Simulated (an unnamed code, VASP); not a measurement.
Two plane-wave programs on C

```
CELL_PARAMETERS angstrom
2.10720 0.00000 0.00000
-1.05360 1.82488 0.00000
0.00000 0.00000 6.88210
ATOMIC_POSITIONS crystal
C 0.00000 0.00000 0.00000
C 0.00000 0.00000 0.50000
C 0.33333 0.66667 0.25000
C 0.66667 0.33333 0.75000
```

Alike in both runs: task relaxation of cell and atoms; functional r2SCAN; k mesh 17 × 17 × 5; occupations fermi-dirac, width 0.1 eV; no spin polarisation.

```csv
,VASP,unnamed code
version,VASP 6.6.1,unnamed code
potentials or method,"VASP PAW PBE potentials, release 64 (C)","plane waves (500 eV) with PAW, scalar-relativistic"
plane-wave cutoff (eV),600,500
valence electrons in the cell,16,16
```

VASP gave:

```
relaxed volume (Å³/atom)                                                      : 6.83
relaxed length of the cell vector where the two differ most in proportion (Å) : 10.786
```

Question: What did the unnamed code give for the same quantities?

Answer: Relaxed volume (Å³/atom): 8.73; relaxed length of the cell vector where the two differ most in proportion (Å): 13.730.

VASP's potentials were made for PBE, not for r2SCAN. One of these differences is far larger than is usual between the two programs; its cause wasn't traced.

How long it took:

|  | VASP | unnamed code |
| --- | --- | --- |
| wall time | not given | 246 s |
| run on | 1 core | 1 thread |
| processor | Intel Xeon 6975P-C (Granite Rapids) | Intel Xeon Platinum 8259CL (Skylake/Cascade Lake) |
| launch command | `mpirun -np 1 vasp_std > vasp.out` | `dft run input.yaml --threads 1 --pin off --max-ram 3584MiB --backend cpu --events-out ev --progress --plain --runs-dir out` |

Each time is that of a single run on a host shared with other jobs, which can slow it. The unnamed code's time covers its whole relaxation, of 34 steps. The unnamed code was a development build.
